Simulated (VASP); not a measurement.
# MgS (P6_3/mmc) in VASP: settings compared, part 2 of 2

VASP 6.6.1. Earlier steps stand in the parts before.

### 3 Single point, r2SCAN

POSCAR reads:

```
MgS
1.0
    3.6454348056      0.0000000000      0.0000000000
   -1.8227174028      3.1570391495      0.0000000000
    0.0000000000      0.0000000000      6.1473560907
Mg S
2 2
Direct
    0.0000000000      0.0000000000      0.0000000000
    0.0000000000      0.0000000000      0.5000000000
    0.3333333333      0.6666666667      0.2500000000
    0.6666666667      0.3333333333      0.7500000000
```

INCAR.step1 reads:

```
ALGO = Normal
EDIFF = 1E-5
ENCUT = 660
GGA = PE
GGA_COMPAT = F
ISMEAR = 0
LASPH = T
LCHARG = F
LREAL = F
LWAVE = T
NBANDS = 16
NELM = 120
PREC = Accurate
SIGMA = 0.01
```

INCAR.step2 reads:

```
ALGO = Normal
EDIFF = 1E-6
ENCUT = 660
GGA_COMPAT = F
ISIF = 2
ISMEAR = 0
ISTART = 1
LASPH = T
LCHARG = F
LMIXTAU = T
LREAL = F
LWAVE = F
METAGGA = R2SCAN
NBANDS = 16
NELM = 120
PREC = Accurate
SIGMA = 0.01
```

KPOINTS reads:

```
k-points
0
Gamma
  6 6 2
```

Potentials or basis: VASP PAW PBE potentials, release 64 (Mg, S).

Started as:

```
> cat potpaw_PBE.64/Mg/POTCAR potpaw_PBE.64/S/POTCAR > POTCAR
> cp INCAR.step1 INCAR
> mpirun -np 1 vasp_std > vasp.out
> cp INCAR.step2 INCAR
> mpirun -np 1 vasp_std > vasp.out
```

OUTCAR:

```text
EDIFF = 1E-6
   ENCUT = 660
   ISIF = 2
   ISMEAR = 0
   ISTART = 1
   LASPH = T
   LREAL = F
   METAGGA = R2SCAN
   NELM = 120
   PREC = Accurate

 ion  position               nearest neighbor table
   1  0.000  0.000  0.000-   3 2.61   4 2.61   4 2.61   3 2.61   4 2.61   3 2.61   2 3.07   2 3.07

   2  0.000  0.000  0.500-   3 2.61   4 2.61   4 2.61   3 2.61   4 2.61   3 2.61   1 3.07   1 3.07

   3  0.333  0.667  0.250-   1 2.61   2 2.61   1 2.61   2 2.61   1 2.61   2 2.61
   4  0.667  0.333  0.750-   1 2.61   2 2.61   1 2.61   2 2.61   1 2.61   2 2.61

  LATTYP: Found a hexagonal cell.
 ALAT       =     3.6454348056
 C/A-ratio  =     1.6863162883

  Lattice vectors:

 A1 = (   3.6454348056,   0.0000000000,   0.0000000000)
 A2 = (  -1.8227174028,   3.1570391495,   0.0000000000)
 A3 = (   0.0000000000,   0.0000000000,   6.1473560907)

Analysis of symmetry for initial positions (statically):
=====================================================================
 Subroutine PRICEL returns:
 Original cell was already a primitive cell.

 Routine SETGRP: Setting up the symmetry group for a
 hexagonal supercell.

 Subroutine GETGRP returns: Found 24 space group operations
 (whereof 12 operations were pure point group operations)
 out of a pool of 24 trial point group operations.

The static configuration has the point symmetry D_3d.
 The point group associated with its full space group is D_6h.

Analysis of symmetry for dynamics (positions and initial velocities):
=====================================================================
 Subroutine PRICEL returns:
 Original cell was already a primitive cell.

 Routine SETGRP: Setting up the symmetry group for a
 hexagonal supercell.

 Subroutine GETGRP returns: Found 24 space group operations
 (whereof 12 operations were pure point group operations)
 out of a pool of 24 trial point group operations.

The dynamic configuration has the point symmetry D_3d.
 The point group associated with its full space group is D_6h.

 Subroutine INISYM returns: Found 24 space group operations
 (whereof 12 operations are pure point group operations),
 and found     1 'primitive' translations

----------------------------------------------------------------------------------------

                                     Primitive cell

  volume of cell :      70.7486

  direct lattice vectors                    reciprocal lattice vectors
     3.645434806  0.000000000  0.000000000     0.274315700  0.158376243  0.000000000
    -1.822717403  3.157039150  0.000000000     0.000000000  0.316752486  0.000000000
     0.000000000  0.000000000  6.147356091     0.000000000  0.000000000  0.162671559

  length of vectors
     3.645434806  3.645434806  6.147356091     0.316752486  0.316752486  0.162671559

  position of ions in fractional coordinates (direct lattice)
     0.000000000  0.000000000  0.000000000
     0.000000000  0.000000000  0.500000000
     0.333333333  0.666666667  0.250000000
     0.666666667  0.333333333  0.750000000

  ion indices of the primitive-cell ions
   primitive index   ion index
[... 35 lines left out ...]
  0.333333  0.000000  0.000000      6.000000
  0.500000  0.000000  0.000000      3.000000
  0.166667  0.166667  0.000000      6.000000
  0.333333  0.166667  0.000000     12.000000
  0.333333  0.333333  0.000000      2.000000
  0.000000  0.000000  0.500000      1.000000
  0.166667  0.000000  0.500000      6.000000
  0.333333  0.000000  0.500000      6.000000
  0.500000  0.000000  0.500000      3.000000
  0.166667  0.166667  0.500000      6.000000
  0.333333  0.166667  0.500000     12.000000
  0.333333  0.333333  0.500000      2.000000
   k-points           NKPTS =     14   k-points in BZ     NKDIM =     14   number of bands    NBANDS=     16
   number of dos      NEDOS =    301   number of ions     NIONS =      4
   total plane-waves  NPLWV =  55296
   dimension x,y,z NGX =    32 NGY =   32 NGZ =   54
   dimension x,y,z NGXF=    64 NGYF=   64 NGZF=  108
   ions per type =               2   2
   NGX,Y,Z   is equivalent  to a cutoff of  14.59, 14.59, 14.60 a.u.
   NGXF,Y,Z  is equivalent  to a cutoff of  29.19, 29.19, 29.21 a.u.
 SYSTEM =  unknown system
   PREC   = accura    normal or accurate (medium, high low for compatibility)
   ISTART =      1    job   : 0-new  1-cont  2-samecut
   ICHARG =      0    charge: 1-file 2-atom 10-const
   ISPIN  =      1    spin polarized calculation?
   LNONCOLLINEAR =      F non collinear calculations
   LSORBIT =      F    spin-orbit coupling
   LASPH  =      T    aspherical Exc in radial PAW
   ENCUT  =  660.0 eV  48.51 Ry    6.96 a.u.   7.64  7.64 12.88*2*pi/ulx,y,z
   NELM   =    120;   NELMIN=  2; NELMDL=  0     # of ELM steps
   EDIFF  = 0.1E-05   stopping-criterion for ELM
   LREAL  =      F    real-space projection
   EDIFFG = 0.1E-04   stopping-criterion for IOM
   NSW    =      0    number of steps for IOM
   IBRION =     -1    ionic relax: 0-MD 1-quasi-New 2-CG
   NFREE  =      0    steps in history (QN), initial steepest desc. (CG)
   ISIF   =      2    stress and relaxation
   ISYM   =      2    0-nonsym 1-usesym 2-fastsym
   POTIM  = 0.5000    time-step for ionic-motion
   TEBEG  =    0.0;   TEEND  =   0.0 temperature during run
   PSTRESS=    0.0 pullay stress
   NELECT =      16.0000    total number of electrons
   NUPDOWN=      -1.0000    fix difference up-down
   EMIN   =  10.00;   EMAX   =-10.00  energy-range for DOS
   EFERMI =   0.00;   METHOD = LEGACY
   ISMEAR =     0;   SIGMA  =   0.01  broadening in eV -4-tet -1-fermi 0-gaus
   EFERMI_NEDOS =   21; number of points for ismear=-14 and -15
   IALGO  =     38    algorithm
   IMIX   =      4    mixing-type and parameters
     AMIX     =   0.40;   BMIX     =  1.00
     AMIX_MAG =   1.60;   BMIX_MAG =  1.00
  volume/ion in A,a.u.               =      17.69       119.36
  Fermi-wavevector in a.u.,A,eV,Ry     =   0.997414  1.884840 13.535556  0.994835
  Thomas-Fermi vector in A             =   2.129569
   LORBIT       =      0    0 simple, 1 ext, 2 COOP (PROOUT), +10 PAW based schemes
   METAGGA = R2SCAN    functional components
   LHFCALC =     F    Hartree Fock is set to
   AEXX    =    0.0000 exact exchange contribution
   IVDW    =     0    specifies the selected vdW correction
   LEPSILON=     F    determine dielectric tensor
   LRPA    =     F    only Hartree local field effects (RPA)
 non-spin polarized calculation
 Gauss-broadening in eV      SIGMA  =   0.01
  energy-cutoff  :      660.00
  volume of cell :       70.75
 maximum number of plane-waves:      2742
 NGX is ok and might be reduce to    32
   NGX = 15   NGY = 15   NGZ = 25

 number of electron      15.9999999 magnetization

 Free energy of the ion-electron system (eV)
  ---------------------------------------------------
  ext. energy  EPLUGINS =         0.00000000
  ---------------------------------------------------
  free energy    TOTEN  =       -30.89778527 eV

  energy without entropy =      -30.89778527  energy(sigma->0) =      -30.89778527

 E-fermi :   3.5706     XC(G=0): -10.0647

 val. band max:        3.4812076442   @ k =   0.0000   0.0000   0.0000
 cond. band min:       7.5294089764   @ k =   0.3333   0.3333   0.0000
 fundamental gap:      4.0482013322
 Fermi energy:         3.5705792908

 k-point     1 :       0.0000    0.0000    0.0000
  band No.  band energies     occupation
      1      -9.7362      2.00000
      2      -8.5106      2.00000
      3      -1.5169      2.00000
      4       2.9721      2.00000
      5       2.9721      2.00000
      6       3.2266      2.00000
[... 243 lines left out ...]
      3      -0.1896      2.00000
      4      -0.1896      2.00000
      5      -0.1872      2.00000
      6      -0.1872      2.00000
[... 8 lines left out ...]
     15      13.6639      0.00000
     16      13.6639      0.00000

------------------------ aborting loop because EDIFF is reached ----------------------------------------

  FORCE on cell =-STRESS in cart. coord.  units (eV):
  Direction    XX          YY          ZZ          XY          YZ          ZX
  --------------------------------------------------------------------------------------
  -------------------------------------------------------------------------------------
  Total       -0.1725035     -0.1725035     -0.2312861      0.0000000     -0.0000000      0.0000000
  in kB       -3.9065263     -3.9065263     -5.2377209      0.0000000     -0.0000000      0.0000000
  external PRESSURE =      -4.3502579 kB  Pullay stress =       0.0000000 kB

 VOLUME and BASIS-vectors are now :
 -----------------------------------------------------------------------------
  energy-cutoff  :      660.00
  volume of cell :       70.75
      direct lattice vectors                 reciprocal lattice vectors
     3.645434806  0.000000000  0.000000000     0.274315700  0.158376243  0.000000000
    -1.822717403  3.157039150  0.000000000     0.000000000  0.316752486  0.000000000
     0.000000000  0.000000000  6.147356091     0.000000000  0.000000000  0.162671559

 POSITION                                       TOTAL-FORCE (eV/Angst)
 -----------------------------------------------------------------------------------
      0.00000      0.00000      0.00000        -0.000000      0.000000      0.000000
      0.00000      0.00000      3.07368        -0.000000      0.000000      0.000000
     -0.00000      2.10469      1.53684        -0.000000      0.000000     -0.000000
      1.82272      1.05235      4.61052         0.000000     -0.000000     -0.000000
 -----------------------------------------------------------------------------------
    total drift:                                0.000000     -0.000000      0.000000

  FREE ENERGIE OF THE ION-ELECTRON SYSTEM (eV)
  ---------------------------------------------------
  free  energy   TOTEN  =       -30.8977852685 eV

  energy  without entropy=      -30.8977852685  energy(sigma->0) =      -30.89778527
```

Run time: 99 s. Hardware: 1 thread of Intel Xeon Platinum 8375C at 2.90GHz (Ice Lake), shared host; peak memory 0.25 GiB.

What came out:

- Free energy: -30.8978 eV
- Pressure: -0.4 GPa
- Band gap on the k mesh: 4.05 eV, indirect (least direct gap 4.41 eV)

Caveat: the k points lie up to 0.51 Å⁻¹ apart; the PAW data sets were made with another functional, which shifts forces and pressure a little.
